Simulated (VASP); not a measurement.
# AlAs in VASP: single point with PBE

Aim: the single point of AlAs with PBE.

All numbers are computed with VASP 6.6.1; they aren't measurements. Logs are shortened: lines on timing, memory, paths and dates and some standing lists are left out, and cuts for length are marked.

## (1) The cell of the first run

The cell holds a slab with vacuum, 8 atoms: a = 4.050 Å, b = 5.728 Å, c = 24.495 Å, α = 90.00°, β = 90.00°, γ = 90.00°.

## (2) Single point, PBE

The input, INCAR:

```
SYSTEM = AlAs
PREC = Accurate
ENCUT = 400
EDIFF = 1E-6
ISMEAR = 0
SIGMA = 0.05
LREAL = .False.
LASPH = .True.
NELM = 120
ALGO = Normal
ISIF = 2
LWAVE = .False.
LCHARG = .False.
LDIPOL = .True.
IDIPOL = 3
DIPOL = 0.5 0.5 0.381
GGA = PE
NBANDS = 26
GGA_COMPAT = .False.
NELMDL = -8
```

The input, KPOINTS:

```
Automatic mesh
0
Gamma
  8 6 1
  0 0 0
```

The input, POSCAR:

```
AlAs
1.0
    4.0501042806      0.0000000000      0.0000000000
    0.0000000000      5.7277124271      0.0000000000
    0.0000000000      0.0000000000     24.4949605728
Al As
4 4
Direct
    0.0000000000      0.2211019525      0.2758376263
    0.5000000000      0.6390653463      0.3325863016
    0.0000000000      0.1463061463      0.4209501977
    0.5000000000      0.6049635628      0.5061766921
    0.5000000000      0.4215473656      0.2450455492
    0.0000000000      0.8892229749      0.3389160718
    0.5000000000      0.3967547965      0.4180408241
    0.0000000000      0.9104631894      0.5067593650
```

Potentials or basis: VASP PAW PBE potentials, release 64 (Al, As).

The run is started by

```console
cat potpaw_PBE.64/Al/POTCAR potpaw_PBE.64/As/POTCAR > POTCAR
mpirun -np 1 vasp_std > vasp.out
```

OUTCAR:

```text
SYSTEM = AlAs
   PREC = Accurate
   ENCUT = 400
   EDIFF = 1E-6
   ISMEAR = 0
   LREAL = .False.
   LASPH = .True.
   NELM = 120
   ISIF = 2
   GGA = PE
   NELMDL = -8

 ion  position               nearest neighbor table
   1  0.000  0.221  0.276-   5 2.45   5 2.45   6 2.45
   2  0.500  0.639  0.333-   5 2.48   6 2.49   6 2.49   7 2.51
   3  0.000  0.146  0.421-   7 2.48   7 2.48   6 2.49   8 2.50
   4  0.500  0.605  0.506-   7 2.47   8 2.68   8 2.68
   5  0.500  0.422  0.245-   1 2.45   1 2.45   2 2.48
   6  0.000  0.889  0.339-   1 2.45   2 2.49   2 2.49   3 2.49
   7  0.500  0.397  0.418-   4 2.47   3 2.48   3 2.48   2 2.51
   8  0.000  0.910  0.507-   3 2.50   4 2.68   4 2.68

  LATTYP: Found a simple orthorhombic cell.
 ALAT       =     4.0501042806
 B/A-ratio  =     1.4142135684
 C/A-ratio  =     6.0479826878

  Lattice vectors:

 A1 = (   4.0501042806,   0.0000000000,   0.0000000000)
 A2 = (   0.0000000000,   5.7277124271,   0.0000000000)
 A3 = (   0.0000000000,   0.0000000000,  24.4949605728)

Analysis of symmetry for initial positions (statically):
=====================================================================
 Subroutine PRICEL returns:
 Original cell was already a primitive cell.

 Routine SETGRP: Setting up the symmetry group for a
 simple orthorhombic supercell.

 Subroutine GETGRP returns: Found  2 space group operations
 (whereof  2 operations were pure point group operations)
 out of a pool of  8 trial point group operations.

The static configuration has the point symmetry C_1h.

Analysis of symmetry for dynamics (positions and initial velocities):
=====================================================================
 Subroutine PRICEL returns:
 Original cell was already a primitive cell.

 Routine SETGRP: Setting up the symmetry group for a
 simple orthorhombic supercell.

 Subroutine GETGRP returns: Found  2 space group operations
 (whereof  2 operations were pure point group operations)
 out of a pool of  8 trial point group operations.

The dynamic configuration has the point symmetry C_1h.

 Subroutine INISYM returns: Found  2 space group operations
 (whereof  2 operations are pure point group operations),
 and found     1 'primitive' translations

----------------------------------------------------------------------------------------

                                     Primitive cell

  volume of cell :     568.2300

  direct lattice vectors                    reciprocal lattice vectors
     4.050104281  0.000000000  0.000000000     0.246907223  0.000000000  0.000000000
     0.000000000  5.727712427  0.000000000     0.000000000  0.174589771  0.000000000
     0.000000000  0.000000000 24.494960573     0.000000000  0.000000000  0.040824724

  length of vectors
     4.050104281  5.727712427 24.494960573     0.246907223  0.174589771  0.040824724

  position of ions in fractional coordinates (direct lattice)
     0.000000000  0.221101952  0.275837626
     0.500000000  0.639065346  0.332586302
     0.000000000  0.146306146  0.420950198
     0.500000000  0.604963563  0.506176692
     0.500000000  0.421547366  0.245045549
     0.000000000  0.889222975  0.338916072
     0.500000000  0.396754796  0.418040824
     0.000000000  0.910463189  0.506759365

  ion indices of the primitive-cell ions
   primitive index   ion index
                 1           1
                 2           2
                 3           3
                 4           4
                 5           5
                 6           6
                 7           7
                 8           8

----------------------------------------------------------------------------------------

 KPOINTS: Automatic mesh

Automatic generation of k-mesh.
 Grid dimensions read from file:
 generate k-points for:    8    6    1

 Generating k-lattice:

  Cartesian coordinates                     Fractional coordinates (reciprocal lattice)
     0.030863403  0.000000000  0.000000000     0.125000000  0.000000000  0.000000000
     0.000000000  0.029098295  0.000000000     0.000000000  0.166666667  0.000000000
     0.000000000  0.000000000  0.040824724     0.000000000  0.000000000  1.000000000

  Length of vectors
     0.030863403  0.029098295  0.040824724

  Shift w.r.t. Gamma in fractional coordinates (k-lattice)
     0.000000000  0.000000000  0.000000000

 Subroutine IBZKPT returns following result:
 ===========================================

 Found     20 irreducible k-points:

 Following reciprocal coordinates:
            Coordinates               Weight
  0.000000  0.000000  0.000000      1.000000
  0.125000  0.000000  0.000000      2.000000
  0.250000  0.000000  0.000000      2.000000
  0.375000  0.000000  0.000000      2.000000
  0.500000  0.000000  0.000000      1.000000
  0.000000  0.166667  0.000000      2.000000
[... 12 lines left out ...]
  0.375000  0.500000  0.000000      2.000000
  0.500000  0.500000  0.000000      1.000000
   k-points           NKPTS =     20   k-points in BZ     NKDIM =     20   number of bands    NBANDS=     26
   number of dos      NEDOS =    301   number of ions     NIONS =      8
   total plane-waves  NPLWV = 179200
   dimension x,y,z NGX =    28 NGY =   40 NGZ =  160
   dimension x,y,z NGXF=    56 NGYF=   80 NGZF=  320
   ions per type =               4   4
   NGX,Y,Z   is equivalent  to a cutoff of  11.49, 11.61, 10.86 a.u.
   NGXF,Y,Z  is equivalent  to a cutoff of  22.99, 23.22, 21.72 a.u.
 SYSTEM =  AlAs
   PREC   = accura    normal or accurate (medium, high low for compatibility)
   ISTART =      0    job   : 0-new  1-cont  2-samecut
   ICHARG =      2    charge: 1-file 2-atom 10-const
   ISPIN  =      1    spin polarized calculation?
   LNONCOLLINEAR =      F non collinear calculations
   LSORBIT =      F    spin-orbit coupling
   LASPH  =      T    aspherical Exc in radial PAW
   ENCUT  =  400.0 eV  29.40 Ry    5.42 a.u.   6.60  9.34 39.95*2*pi/ulx,y,z
   NELM   =    120;   NELMIN=  2; NELMDL= -8     # of ELM steps
   EDIFF  = 0.1E-05   stopping-criterion for ELM
   LREAL  =      F    real-space projection
   EDIFFG = 0.1E-04   stopping-criterion for IOM
   NSW    =      0    number of steps for IOM
   IBRION =     -1    ionic relax: 0-MD 1-quasi-New 2-CG
   NFREE  =      0    steps in history (QN), initial steepest desc. (CG)
   ISIF   =      2    stress and relaxation
   ISYM   =      2    0-nonsym 1-usesym 2-fastsym
   POTIM  = 0.5000    time-step for ionic-motion
   TEBEG  =    0.0;   TEEND  =   0.0 temperature during run
   PSTRESS=    0.0 pullay stress
   NELECT =      32.0000    total number of electrons
   NUPDOWN=      -1.0000    fix difference up-down
   EMIN   =  10.00;   EMAX   =-10.00  energy-range for DOS
   EFERMI =   0.00;   METHOD = LEGACY
   ISMEAR =     0;   SIGMA  =   0.05  broadening in eV -4-tet -1-fermi 0-gaus
   EFERMI_NEDOS =   21; number of points for ismear=-14 and -15
   IALGO  =     38    algorithm
   IMIX   =      4    mixing-type and parameters
     AMIX     =   0.40;   BMIX     =  1.00
     AMIX_MAG =   1.60;   BMIX_MAG =  1.00
  volume/ion in A,a.u.               =      71.03       479.33
  Fermi-wavevector in a.u.,A,eV,Ry     =   0.627504  1.185811  5.357454  0.393762
  Thomas-Fermi vector in A             =   1.689127
   LORBIT       =      0    0 simple, 1 ext, 2 COOP (PROOUT), +10 PAW based schemes
   GGA     = PE    functional components
   LHFCALC =     F    Hartree Fock is set to
   AEXX    =    0.0000 exact exchange contribution
   IVDW    =     0    specifies the selected vdW correction
   LEPSILON=     F    determine dielectric tensor
   LRPA    =     F    only Hartree local field effects (RPA)
 non-spin polarized calculation
 Gauss-broadening in eV      SIGMA  =   0.05
  energy-cutoff  :      400.00
  volume of cell :      568.23
 maximum number of plane-waves:     10367
 NGX is ok and might be reduce to    28
   NGX = 13   NGY = 19   NGZ = 79

 number of electron      32.0000004 magnetization

 dipolmoment           0.000000      0.000000     -0.015989 electrons x Angstroem

 Free energy of the ion-electron system (eV)
  ---------------------------------------------------
  ext. energy  EPLUGINS =         0.00000000
  ---------------------------------------------------
  free energy    TOTEN  =       -34.27232314 eV

  energy without entropy =      -34.27211526  energy(sigma->0) =      -34.27221920

 E-fermi :  -1.6399     XC(G=0):  -3.5988

 val. band max:       -1.7058935996   @ k =   0.0000   0.0000   0.0000
 cond. band min:      -1.5739259377   @ k =   0.0000   0.0000   0.0000
 fundamental gap:      0.1319676619
 Fermi energy:        -1.6399444963

 k-point     1 :       0.0000    0.0000    0.0000
  band No.  band energies     occupation
      1     -13.6261      2.00000
      2     -12.7368      2.00000
      3     -12.0869      2.00000
      4     -11.5452      2.00000
      5      -7.2952      2.00000
      6      -6.5186      2.00000
[... 18 lines left out ...]
     25       2.3551      0.00000
     26       2.5909      0.00000

 k-point     2 :       0.1250    0.0000    0.0000
  band No.  band energies     occupation
      1     -13.5314      2.00000
      2     -12.6598      2.00000
      3     -12.0491      2.00000
      4     -11.5009      2.00000
      5      -7.2434      2.00000
      6      -6.5304      2.00000
[... 18 lines left out ...]
     25       2.5423      0.00000
     26       2.5775      0.00000

 k-point     3 :       0.2500    0.0000    0.0000
  band No.  band energies     occupation
      1     -13.2623      2.00000
      2     -12.4606      2.00000
      3     -11.9781      2.00000
      4     -11.3926      2.00000
      5      -7.1647      2.00000
      6      -6.6546      2.00000
[... 18 lines left out ...]
     25       2.6139      0.00000
     26       2.9475      0.00000

 k-point     4 :       0.3750    0.0000    0.0000
  band No.  band energies     occupation
      1     -12.8717      2.00000
      2     -12.2944      2.00000
      3     -11.9422      2.00000
      4     -11.2855      2.00000
      5      -7.1781      2.00000
      6      -6.9220      2.00000
[... 18 lines left out ...]
     25       2.4197      0.00000
     26       3.2527      0.00000

 k-point     5 :       0.5000    0.0000    0.0000
  band No.  band energies     occupation
      1     -12.5037      2.00000
      2     -12.4437      2.00000
      3     -11.8952      2.00000
      4     -11.2459      2.00000
      5      -7.1392      2.00000
      6      -7.0784      2.00000
[... 18 lines left out ...]
     25       2.4704      0.00000
     26       3.0777      0.00000

 k-point     6 :       0.0000    0.1667    0.0000
  band No.  band energies     occupation
      1     -13.5480      2.00000
      2     -12.7141      2.00000
      3     -12.1913      2.00000
      4     -11.5982      2.00000
      5      -7.2126      2.00000
      6      -6.7519      2.00000
[... 311 lines left out ...]
 k-point    17 :       0.1250    0.5000    0.0000
  band No.  band energies     occupation
      1     -12.9839      2.00000
      2     -12.8557      2.00000
      3     -12.4199      2.00000
      4     -11.6575      2.00000
      5      -7.3380      2.00000
      6      -6.5428      2.00000
[... 18 lines left out ...]
     25       2.3593      0.00000
     26       2.5002      0.00000

 k-point    18 :       0.2500    0.5000    0.0000
  band No.  band energies     occupation
      1     -12.7885      2.00000
      2     -12.6724      2.00000
      3     -12.2191      2.00000
      4     -11.4843      2.00000
      5      -7.2266      2.00000
      6      -6.6461      2.00000
[... 18 lines left out ...]
     25       3.0722      0.00000
     26       3.2611      0.00000

 k-point    19 :       0.3750    0.5000    0.0000
  band No.  band energies     occupation
      1     -12.5625      2.00000
      2     -12.4627      2.00000
      3     -11.9828      2.00000
      4     -11.2881      2.00000
      5      -7.4846      2.00000
      6      -7.0614      2.00000
[... 18 lines left out ...]
     25       2.8982      0.00000
     26       3.1294      0.00000

 k-point    20 :       0.5000    0.5000    0.0000
  band No.  band energies     occupation
      1     -12.4565      2.00000
      2     -12.3657      2.00000
      3     -11.8701      2.00000
      4     -11.1981      2.00000
      5      -7.7376      2.00000
      6      -7.2689      2.00000
[... 18 lines left out ...]
     25       2.5376      0.00000
     26       2.9094      0.00000

------------------------ aborting loop because EDIFF is reached ----------------------------------------

 vacuum level on the upper side and lower side of the slab       (xc-potential included)        -0.202        -0.086

  FORCE on cell =-STRESS in cart. coord.  units (eV):
  Direction    XX          YY          ZZ          XY          YZ          ZX
  --------------------------------------------------------------------------------------
  -------------------------------------------------------------------------------------
  Total       -3.1538902     -4.5512215      0.0322161      0.0000000      1.9101186      0.0000000
  in kB       -8.8926868    -12.8325925      0.0908363      0.0000000      5.3857571      0.0000000
  external PRESSURE =      -7.2114810 kB  Pullay stress =       0.0000000 kB

 VOLUME and BASIS-vectors are now :
 -----------------------------------------------------------------------------
  energy-cutoff  :      400.00
  volume of cell :      568.23
      direct lattice vectors                 reciprocal lattice vectors
     4.050104281  0.000000000  0.000000000     0.246907223  0.000000000  0.000000000
     0.000000000  5.727712427  0.000000000     0.000000000  0.174589771  0.000000000
     0.000000000  0.000000000 24.494960573     0.000000000  0.000000000  0.040824724

 POSITION                                       TOTAL-FORCE (eV/Angst)
 -----------------------------------------------------------------------------------
      0.00000      1.26641      6.75663         0.000000     -0.220420      0.010660
      2.02505      3.66038      8.14669         0.000000      0.327976     -0.145406
      0.00000      0.83800     10.31116         0.000000     -0.648944      0.001866
      2.02505      3.46506     12.39878         0.000000      2.295899     -1.116507
      2.02505      2.41450      6.00238         0.000000      0.039830      0.111929
      0.00000      5.09321      8.30174         0.000000      0.017999     -0.232914
      2.02505      2.27250     10.23989         0.000000     -0.488031      0.347224
      0.00000      5.21487     12.41305         0.000000     -1.324308      1.023149
 -----------------------------------------------------------------------------------
    total drift:                               -0.000000      0.000167     -0.000073

  FREE ENERGIE OF THE ION-ELECTRON SYSTEM (eV)
  ---------------------------------------------------
  free  energy   TOTEN  =       -34.2723231442 eV

  energy  without entropy=      -34.2721152642  energy(sigma->0) =      -34.27221920

 vacuum level on the upper side and lower side of the slab         2.747         2.866
```

Run time: 6.1 min. Hardware: 1 thread of Intel Xeon (Emerald Rapids), shared host; peak memory 0.52 GiB.

What came out:

```yaml
Free_energy: -34.2723 eV
Largest_force: 2.553 eV/Å
Band_gap_on_the_k_mesh: 0.13 eV
```

Forces on the atoms (eV/Å):
```
Al   0.000 -0.220  0.011
Al   0.000  0.328 -0.145
Al   0.000 -0.649  0.002
Al   0.000  2.296 -1.117
As   0.000  0.040  0.112
As   0.000  0.018 -0.233
As   0.000 -0.488  0.347
As   0.000 -1.324  1.023
```

Levels at points of the mesh, in eV from the valence-band top:
```tsv
k point	band 14	band 15	band 16	band 17	band 18	band 19
(0.00, 0.00, 0.00)	-0.80	-0.66	0.00	0.13	1.24	1.84
(0.50, 0.00, 0.00)	-1.91	-1.41	-0.47	0.42	0.47	1.96
(0.00, 0.50, 0.00)	-1.04	-0.65	-0.23	0.44	1.56	1.93
(0.50, 0.50, 0.00)	-1.65	-1.24	-0.65	0.19	1.52	2.73
```

Caveat: semilocal functionals underestimate gaps, and a narrow one can read as zero.
